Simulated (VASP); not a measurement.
# Cr in VASP: notebook, part 2 of 2

VASP 6.6.1. Earlier steps stand in the parts before.

### Step 4. Single point, PBE

This run uses another cell than the first one: it holds 4 atoms, not 1.

INCAR

```
SYSTEM = Cr
  PREC = Accurate
  ENCUT = 520
  EDIFF = 1E-7
  ISMEAR = 0
  SIGMA = 0.1
  LREAL = .False.
  LASPH = .True.
  NELM = 100
  ALGO = Fast
  ISIF = 2
  LWAVE = .False.
  LCHARG = .False.
  GGA = PE
  NBANDS = 32
```

KPOINTS

```
Automatic mesh
0
Gamma
  4 4 4
  0 0 0
```

POSCAR

```
Cr
1.0
    3.6269771480      0.0000000000      0.0000000000
    0.0000000000      3.6269771480      0.0000000000
    0.0000000000      0.0000000000      3.6269771480
Cr
4
Direct
    0.0000603379      0.0000603379      0.0000603379
    0.4999396621      0.9999396621      0.5000603379
    0.5000603379      0.4999396621      0.9999396621
    0.9999396621      0.5000603379      0.4999396621
```

The run is started by

```
$ cat potpaw_PBE.64/Cr_pv/POTCAR > POTCAR
$ mpirun -np 1 vasp_std > vasp.out
```

Run time: 37 s. Hardware: 1 thread of Intel Xeon Platinum 8488C (Sapphire Rapids), shared host; peak memory 0.15 GiB.

It converged, with:

```
Free energy            : -36.4753 eV
Pressure               : -0.4 GPa
Band gap on the k mesh : zero (band 24 reaches 11.56 eV, above the bottom of band 25 at 10.07 eV)
```

Levels at points of the mesh, in eV from the Fermi level:
```
           k point  band 20  band 21  band 22  band 23  band 24  band 25  band 26  band 27  band 28  band 29
(0.00, 0.00, 0.00)    -0.36    -0.36    -0.36     1.38     1.38     2.54     2.54     2.54     2.88     2.88
(0.50, 0.00, 0.00)    -1.46    -1.46    -1.46     0.22     0.22     0.95     0.95     0.95     0.95     1.13
(0.50, 0.50, 0.00)    -1.46    -1.19    -1.19    -1.19    -1.19     0.57     0.57     0.57     0.57     1.30
(0.50, 0.50, 0.50)    -0.48    -0.48    -0.48    -0.48    -0.48     0.91     0.91     0.91     0.91     2.57
```

Caveat: the k points lie up to 0.43 Å⁻¹ apart; the run has no spin polarisation.

### Step 5. Single point, PBE

This run uses another cell than the first one, of 11.88 Å³/atom, 0.996 times its volume.

INCAR

```
SYSTEM = Cr
ALGO = Normal
EDIFF = 1E-7
ENCUT = 520
GGA = PE
ISIF = 2
ISMEAR = 0
LASPH = .TRUE.
LCHARG = .FALSE.
LREAL = .FALSE.
LWAVE = .FALSE.
NBANDS = 12
NELM = 100
PREC = Accurate
SIGMA = 0.1
```

KPOINTS

```
k-points
0
G
  26 26 26
  0 0 0
```

POSCAR

```
Cr
1.0
    0.0000000000      1.8110502802      1.8110502802
    1.8110502802      0.0000000000      1.8110502802
    1.8110502802      1.8110502802      0.0000000000
Cr
1
Direct
    0.0000000000      0.0000000000      0.0000000000
```

The run is started by

```
$ cat potpaw_PBE.64/Cr_pv/POTCAR > POTCAR
$ mpirun -np 1 vasp_std > vasp.out
```

Run time: 60 s. Hardware: 1 thread of Intel Xeon Platinum 8488C (Sapphire Rapids), shared host; peak memory 0.18 GiB.

Results (log left out):

| Item | Value |
| --- | --- |
| Free energy | -9.1271 eV |
| Pressure | -0.5 GPa |
| Band gap on the k mesh | zero (band 6 reaches 12.83 eV, above the bottom of band 7 at 9.90 eV) |

Levels at points of the mesh, in eV from the Fermi level:
```tsv
k point	band 4	band 5	band 6	band 7	band 8	band 9
(0.00, 0.00, 0.00)	-7.50	-0.42	-0.42	-0.42	1.34	1.34
(0.50, 0.00, 0.00)	-3.89	-0.54	-0.54	0.83	2.53	2.53
(0.50, 0.50, 0.00)	-4.10	-3.26	2.50	2.85	2.85	3.71
```

Caveat: the run has no spin polarisation. Spin polarisation is off, so any magnetic state and its effect on volume and gap are missing.

### Step 6. Relaxation of cell and atoms, PBE

INCAR

```
SYSTEM = Cr
ALGO = Normal
EDIFF = 1E-6
EDIFFG = -0.01
ENCUT = 600
GGA = PE
IBRION = 2
ISIF = 3
ISMEAR = 0
LASPH = .True.
LCHARG = .False.
LREAL = .False.
LWAVE = .False.
NELM = 80
NSW = 100
PREC = Accurate
SIGMA = 0.1
```

KPOINTS

```
k-points
0
Gamma
  26 26 26
  0 0 0
```

POSCAR

```
Cr
1.0
    0.0000000000      1.8134885740      1.8134885740
    1.8134885740      0.0000000000      1.8134885740
    1.8134885740      1.8134885740      0.0000000000
Cr
1
Direct
    0.0000000000      0.0000000000      0.0000000000
```

Potentials or basis: VASP PAW PBE potentials, release 64 (Cr_pv).

The run is started by

```
$ cat potpaw_PBE.64/Cr_pv/POTCAR > POTCAR
$ mpirun -np 1 vasp_std > vasp.out
```

Wall time 82 s (1 thread of Intel Xeon Platinum 8488C (Sapphire Rapids), shared host); peak memory 0.2 GiB.

Results (log left out):

```yaml
Free_energy: -9.1270 eV
Relaxed_volume: 11.85 Å³/atom
Relaxed_cell: a = 2.559 Å, b = 2.559 Å, c = 2.559 Å, α = 60.00°, β = 60.00°, γ = 60.00°
Space_group_after_relaxing_to_0.05_Å: Fm-3m (No. 225)
Energy_gained_by_relaxing: 0.3 meV/atom
Ionic_steps: 3
Pressure_after_relaxing: 0.1 GPa
Band_gap_on_the_k_mesh: zero (band 6 reaches 12.87 eV, above the bottom of band 7 at 9.93 eV)
```

The path:
```
step  energy change (eV)  largest force (eV/Å)  pressure (GPa)  volume (Å³)
   1              0.0000                0.0000           -1.45        11.93
   2              0.0005                0.0000            2.31        11.74
   3             -0.0003                0.0000            0.08        11.85
```

Final structure:
```
CELL_PARAMETERS angstrom
0.00000 1.80977 1.80977
1.80977 0.00000 1.80977
1.80977 1.80977 0.00000
ATOMIC_POSITIONS crystal
Cr 0.00000 0.00000 0.00000
```

Levels at points of the mesh, in eV from the Fermi level:
```
           k point  band 3  band 4  band 5  band 6  band 7  band 8  band 9  band 10
(0.00, 0.00, 0.00)  -42.36   -7.50   -0.42   -0.42   -0.42    1.34    1.34     7.53
(0.50, 0.00, 0.00)  -42.47   -3.90   -0.54   -0.54    0.84    2.54    2.54     7.52
(0.50, 0.50, 0.00)  -42.66   -4.11   -3.27    2.51    2.85    2.85    3.72     7.53
```

Caveat: the run has no spin polarisation. Spin polarisation is off, so any magnetic state and its effect on volume and gap are missing.

### Step 7. Single point, PBE, collinear spin, ferromagnetic start

This run uses another cell than the first one, of 13.61 Å³/atom, 1.141 times its volume.

INCAR

```
SYSTEM = Cr
PREC     = Accurate       ! precision mode
ENCUT    = 500            ! plane-wave cutoff, eV
EDIFF    = 1E-6           ! SCF threshold, eV
ISMEAR   = 0              ! smearing method
SIGMA    = 0.1            ! smearing width, eV
LREAL    = .False.        ! projectors in reciprocal space
LASPH    = .True.         ! aspherical terms in the spheres
NELM     = 200            ! most SCF steps
ALGO     = Normal         ! electronic algorithm
ISIF     = 2              ! what is computed and relaxed
LWAVE    = .False.        ! write WAVECAR
LCHARG   = .False.        ! write CHGCAR
ISPIN    = 2              ! spin polarisation
MAGMOM   = 3              ! initial moments
LORBIT   = 11             ! projections on sites
LMAXMIX  = 4              ! l up to which the mixer works
GGA      = PE             ! functional
NBANDS   = 16             ! bands
GGA_COMPAT= .False.
```

KPOINTS

```
regular mesh
0
Gamma
  10 10 10
  0 0 0
```

POSCAR

```
Cr
1.0
   -1.3078828414      1.3078828414      1.9897529474
    1.3078828414     -1.3078828414      1.9897529474
    1.3078828414      1.3078828414     -1.9897529474
Cr
1
Direct
    0.0000000000      0.0000000000      0.0000000000
```

The run is started by

```
$ cat potpaw_PBE.64/Cr_pv/POTCAR > POTCAR
$ mpirun -np 1 vasp_std > vasp.out
```

Wall time 44 s (1 thread of AMD EPYC 7R13 (Zen 3), shared host); peak memory 0.12 GiB.

The run converged. Its results:

```
Free energy                                           : -9.0020 eV
Pressure                                              : -24.9 GPa
Band gap on the k mesh                                : zero (filled and empty bands overlap)
Net moment                                            : 0.00 μB per cell
Valence electrons inside the program's atomic spheres : Cr 10.76
```

Stress tensor (GPa, compression positive):
```
-28.88   0.00   0.00
  0.00 -28.88   0.00
  0.00   0.00 -16.88
```

Levels at points of the mesh, in eV from the Fermi level:
Spin up:
| k point | band 4 | band 5 | band 6 | band 7 | band 8 | band 9 |
| --- | --- | --- | --- | --- | --- | --- |
| (0.00, 0.00, 0.00) | -7.05 | -0.78 | -0.20 | -0.20 | 0.68 | 1.33 |
| (0.50, 0.00, 0.00) | -3.44 | -0.78 | -0.20 | 0.58 | 1.90 | 2.11 |
| (0.50, 0.50, 0.00) | -3.46 | -2.76 | 1.94 | 2.04 | 2.48 | 3.64 |
| (0.50, 0.50, 0.50) | -3.50 | -2.69 | 2.02 | 2.12 | 2.22 | 2.22 |
Spin down:
| k point | band 2 | band 3 | band 4 | band 5 | band 6 | band 7 | band 8 | band 9 | band 10 | band 11 |
| --- | --- | --- | --- | --- | --- | --- | --- | --- | --- | --- |
| (0.00, 0.00, 0.00) | -42.65 | -42.65 | -7.05 | -0.77 | -0.20 | -0.20 | 0.68 | 1.33 | 7.30 | 18.97 |
| (0.50, 0.00, 0.00) | -42.77 | -42.70 | -3.44 | -0.78 | -0.20 | 0.58 | 1.90 | 2.11 | 7.27 | 7.87 |
| (0.50, 0.50, 0.00) | -42.92 | -42.85 | -3.46 | -2.75 | 1.94 | 2.04 | 2.48 | 3.64 | 7.30 | 11.19 |
| (0.50, 0.50, 0.50) | -42.80 | -42.80 | -3.50 | -2.69 | 2.03 | 2.12 | 2.23 | 2.23 | 7.29 | 9.65 |

Caveat: the starting moments collapsed, and a magnetic state may lie lower.

### Step 8. The runs side by side

| task | cell | k mesh | cutoff (eV) | gap on the mesh (eV) | pressure (GPa) |
| --- | --- | --- | --- | --- | --- |
| single point | a = 2.565 Å, angles 60.0°, 1 atom | 8 × 8 × 8 | 520 | none | -0.3 |
| relaxation of cell and atoms | relaxed from a = 2.565 Å, angles 60.0°, 1 atom | 8 × 8 × 8 | 600 | none | -0.3 |
| single point | a = 3.627 Å, 4 atoms | 4 × 4 × 4 | 520 | none | -0.4 |
| single point | a = 2.561 Å, angles 60.0°, 1 atom | 26 × 26 × 26 | 520 | none | -0.5 |
| relaxation of cell and atoms | relaxed from a = 2.565 Å, angles 60.0°, 1 atom | 26 × 26 × 26 | 600 | none | 0.1 |

Alike in all rows: level PBE; potentials or basis VASP PAW PBE potentials, release 64 (Cr_pv); no spin polarisation; smearing gaussian 0.1 eV.

Caveats: some runs use coarse meshes; the run has no spin polarisation; the relaxation stopped at its first step, so nothing moved (some runs).

Absolute energies hang on the potentials; compare differences alone.
